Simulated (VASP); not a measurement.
# Os in VASP: further runs, part 2 of 2

VASP 6.6.1. The steps go on from the part before.

### Step 3. Electric field gradients, PBEsol (zz strain of +2 %)

The input, INCAR:

```
ALGO = Normal ; EDIFF = 1E-8
ENCUT = 520 ; GGA = PS
GGA_COMPAT = False ; ISIF = 2
ISMEAR = -1 ; LASPH = True
LCHARG = False ; LEFG = True
LREAL = False ; LWAVE = False
NBANDS = 10 ; NELM = 120
PREC = Accurate ; SIGMA = 0.05
```

The input, KPOINTS:

```
k-points
0
Gamma
  14 14 14
```

The input, POSCAR:

```
Os
1.0
    0.0000000000      1.9450000000      1.9839000000
    1.9450000000      0.0000000000      1.9839000000
    1.9450000000      1.9450000000      0.0000000000
Os
1
Direct
    0.0000000000      0.0000000000      0.0000000000
```

Potentials or basis: VASP PAW PBE potentials, release 64 (Os).

Started as:

```sh
cat potpaw_PBE.64/Os/POTCAR > POTCAR
mpirun -np 1 vasp_std > vasp.out
```

OUTCAR:

```text
EDIFF = 1E-8
   ENCUT = 520
   GGA = PS
   ISIF = 2
   ISMEAR = -1
   LASPH = True
   LREAL = False
   NELM = 120
   PREC = Accurate

 ion  position               nearest neighbor table
   1  0.000  0.000  0.000-

  LATTYP: Found a body centered tetragonal cell.
 ALAT       =     2.7506453788
 C/A-ratio  =     1.4424978336

  Lattice vectors:

 A1 = (  -1.9450000000,   0.0000000000,   1.9839000000)
 A2 = (   1.9450000000,   0.0000000000,   1.9839000000)
 A3 = (   0.0000000000,   1.9450000000,  -1.9839000000)

Analysis of symmetry for initial positions (statically):
=====================================================================
 Subroutine PRICEL returns:
 Original cell was already a primitive cell.

 Routine SETGRP: Setting up the symmetry group for a
 body centered tetragonal supercell.

 Subroutine GETGRP returns: Found 16 space group operations
 (whereof 16 operations were pure point group operations)
 out of a pool of 16 trial point group operations.

The static configuration has the point symmetry D_4h.

Analysis of symmetry for dynamics (positions and initial velocities):
=====================================================================
 Subroutine PRICEL returns:
 Original cell was already a primitive cell.

 Routine SETGRP: Setting up the symmetry group for a
 body centered tetragonal supercell.

 Subroutine GETGRP returns: Found 16 space group operations
 (whereof 16 operations were pure point group operations)
 out of a pool of 16 trial point group operations.

The dynamic configuration has the point symmetry D_4h.

 Subroutine INISYM returns: Found 16 space group operations
 (whereof 16 operations are pure point group operations),
 and found     1 'primitive' translations

----------------------------------------------------------------------------------------

                                     Primitive cell

  volume of cell :      15.0103

  direct lattice vectors                    reciprocal lattice vectors
     0.000000000  1.945000000  1.983900000    -0.257069409  0.257069409  0.252028832
     1.945000000  0.000000000  1.983900000     0.257069409 -0.257069409  0.252028832
     1.945000000  1.945000000  0.000000000     0.257069409  0.257069409 -0.252028832

  length of vectors
     2.778288000  2.778288000  2.750645379     0.442366244  0.442366244  0.442366244

  position of ions in fractional coordinates (direct lattice)
     0.000000000  0.000000000  0.000000000

  ion indices of the primitive-cell ions
   primitive index   ion index
                 1           1

----------------------------------------------------------------------------------------

 KPOINTS: k-points

Automatic generation of k-mesh.
 Grid dimensions read from file:
 generate k-points for:   14   14   14

 Generating k-lattice:

  Cartesian coordinates                     Fractional coordinates (reciprocal lattice)
[... 70 lines left out ...]
   PSTRESS=    0.0 pullay stress
   NELECT =       8.0000    total number of electrons
   NUPDOWN=      -1.0000    fix difference up-down
   EMIN   =  10.00;   EMAX   =-10.00  energy-range for DOS
   EFERMI =   0.00;   METHOD = LEGACY
   ISMEAR =    -1;   SIGMA  =   0.05  broadening in eV -4-tet -1-fermi 0-gaus
   EFERMI_NEDOS =   21; number of points for ismear=-14 and -15
   IALGO  =     38    algorithm
   IMIX   =      4    mixing-type and parameters
     AMIX     =   0.40;   BMIX     =  1.00
     AMIX_MAG =   1.60;   BMIX_MAG =  1.00
  volume/ion in A,a.u.               =      15.01       101.29
  Fermi-wavevector in a.u.,A,eV,Ry     =   1.327319  2.508268 23.970398  1.761775
  Thomas-Fermi vector in A             =   2.456640
   LORBIT       =      0    0 simple, 1 ext, 2 COOP (PROOUT), +10 PAW based schemes
   GGA     = PS    functional components
   LHFCALC =     F    Hartree Fock is set to
   AEXX    =    0.0000 exact exchange contribution
   IVDW    =     0    specifies the selected vdW correction
   LEPSILON=     F    determine dielectric tensor
   LRPA    =     F    only Hartree local field effects (RPA)
 non-spin polarized calculation
  energy-cutoff  :      520.00
  volume of cell :       15.01
 maximum number of plane-waves:       415
 NGX is ok and might be reduce to    24

 number of electron       8.0000001 magnetization

 Free energy of the ion-electron system (eV)
  ---------------------------------------------------
  ext. energy  EPLUGINS =         0.00000000
  ---------------------------------------------------
  free energy    TOTEN  =       -12.00228319 eV

  energy without entropy =      -11.99206663  energy(sigma->0) =      -11.99717491

 E-fermi :   8.1157     XC(G=0): -13.7534

 val. band max:        8.1121944095   @ k =   0.2857   0.0714   0.0000
 cond. band min:       8.1188649837   @ k =  -0.2143   0.1429   0.0714
 fundamental gap:      0.0066705743
 Fermi energy:         8.1156879849

 k-point     1 :       0.0000    0.0000    0.0000
  band No.  band energies     occupation
      1      -2.0899      2.00000
      2       5.2631      2.00000
      3       5.5282      2.00000
      4       5.5282      2.00000
      5       8.0096      1.78612
      6       8.3505      0.01810
      7      22.4662      0.00000
      8      27.4393      0.00000
      9      28.0468      0.00000
     10      28.0468      0.00000
[... 287 lines left out ...]
 k-point    24 :       0.2857    0.1429    0.0000
  band No.  band energies     occupation
      1       0.5746      2.00000
      2       3.9713      2.00000
      3       5.6580      2.00000
      4       6.6708      2.00000
      5       7.8892      1.97867
      6       9.2072      0.00000
      7      23.2878      0.00000
      8      26.1223      0.00000
      9      28.2800      0.00000
     10      28.9619      0.00000

 [... further k-points ...]

------------------------ aborting loop because EDIFF is reached ----------------------------------------

  FORCE on cell =-STRESS in cart. coord.  units (eV):
  Direction    XX          YY          ZZ          XY          YZ          ZX
  --------------------------------------------------------------------------------------
  -------------------------------------------------------------------------------------
  Total       -2.2915466     -2.2915466     -2.7719625      0.0000000     -0.0000000      0.0000000
  in kB     -244.5965280   -244.5965280   -295.8754643      0.0000000     -0.0000000      0.0000000
  external PRESSURE =    -261.6895067 kB  Pullay stress =       0.0000000 kB

 VOLUME and BASIS-vectors are now :
 -----------------------------------------------------------------------------
  energy-cutoff  :      520.00
  volume of cell :       15.01
      direct lattice vectors                 reciprocal lattice vectors
     0.000000000  1.945000000  1.983900000    -0.257069409  0.257069409  0.252028832
     1.945000000  0.000000000  1.983900000     0.257069409 -0.257069409  0.252028832
     1.945000000  1.945000000  0.000000000     0.257069409  0.257069409 -0.252028832

 POSITION                                       TOTAL-FORCE (eV/Angst)
 -----------------------------------------------------------------------------------
      0.00000      0.00000      0.00000         0.000000     -0.000000      0.000000
 -----------------------------------------------------------------------------------
    total drift:                                0.000000      0.000000     -0.000000

  FREE ENERGIE OF THE ION-ELECTRON SYSTEM (eV)
  ---------------------------------------------------
  free  energy   TOTEN  =       -12.0022831891 eV

  energy  without entropy=      -11.9920666321  energy(sigma->0) =      -11.99717491

 Electric field gradients (V/A^2)
---------------------------------------------------------------------
 ion       V_xx      V_yy      V_zz      V_xy      V_xz      V_yz
---------------------------------------------------------------------
   1      -2.309    -2.309     4.618     0.000    -0.000    -0.000
---------------------------------------------------------------------

 Electric field gradients after diagonalization (V/A^2)
 (convention: |V_zz| > |V_xx| > |V_yy|)
----------------------------------------------------------------------
 ion       V_xx      V_yy      V_zz     asymmetry (V_yy - V_xx)/ V_zz
----------------------------------------------------------------------
   1      -2.309    -2.309     4.618       0.000
----------------------------------------------------------------------

           NMR quadrupolar parameters

 Cq : quadrupolar parameter    Cq=e*Q*V_zz/h
 eta: asymmetry parameters     (V_yy - V_xx)/ V_zz
 Q  : nuclear electric quadrupole moment in mb (millibarn)
----------------------------------------------------------------------
 ion       Cq(MHz)       eta       Q (mb)
----------------------------------------------------------------------
   1       0.011       0.000       1.000
----------------------------------------------------------------------
```

OSZICAR:

```text
N       E                     dE             d eps       ncg     rms          rms(c)
DAV:   1     0.343629554664E+02    0.34363E+02   -0.41699E+03  5032   0.740E+02
DAV:   2    -0.116671529041E+02   -0.46030E+02   -0.42705E+02  5058   0.195E+02
DAV:   3    -0.128157310906E+02   -0.11486E+01   -0.11389E+01  5756   0.286E+01
DAV:   4    -0.128188518634E+02   -0.31208E-02   -0.31204E-02  5294   0.166E+00
DAV:   5    -0.128188626821E+02   -0.10819E-04   -0.10819E-04  5422   0.912E-02    0.146E+01
DAV:   6    -0.121662115323E+02    0.65265E+00   -0.83680E-01  5804   0.719E+00    0.596E+00
DAV:   7    -0.120070374475E+02    0.15917E+00   -0.46953E-01  6062   0.511E+00    0.328E-01
DAV:   8    -0.120038591478E+02    0.31783E-02   -0.20410E-03  5072   0.359E-01    0.220E-01
DAV:   9    -0.120022850400E+02    0.15741E-02   -0.73199E-04  5344   0.289E-01    0.297E-02
DAV:  10    -0.120022861611E+02   -0.11211E-05   -0.76898E-06  5326   0.204E-02    0.974E-03
DAV:  11    -0.120022832298E+02    0.29313E-05   -0.79715E-07  5304   0.129E-02    0.141E-03
DAV:  12    -0.120022831932E+02    0.36580E-07   -0.58437E-09  3544   0.663E-04    0.265E-04
DAV:  13    -0.120022831891E+02    0.41243E-08   -0.30627E-10  2678   0.200E-04
   1 F= -.12002283E+02 E0= -.11997175E+02  d E =-.102166E-01
```

Wall time 18 s (1 thread of Intel Xeon 8481C, shared host); peak memory 0.16 GiB.

What came out:

```
Free energy                             : -12.0023 eV
Pressure                                : -26.2 GPa
Band gap on the k mesh                  : zero (bands 4 and 5 overlap by 3.53 eV)
Largest electric field gradient by atom : Os +4.6 V/Å²
```

Stress tensor (GPa, compression positive):
```
-24.46   0.00   0.00
  0.00 -24.46   0.00
  0.00   0.00 -29.59
```

Electric field gradients, principal values (V/Å²):
```
atom   least  middle  greatest (by size)
1 Os  -2.309  -2.309               4.618
```

Caveat: the cell differs from its parent crystal (zz strain of +2 %); the stress differs along the axes, from -30 to -24 GPa; without QUAD_EFG the Cq values of the log hold for a quadrupole moment of 1 mb, not for the nuclei; the PAW data sets were made with another functional, which shifts forces and pressure a little; spin-orbit coupling is left out, which moves the levels of the heavy elements.
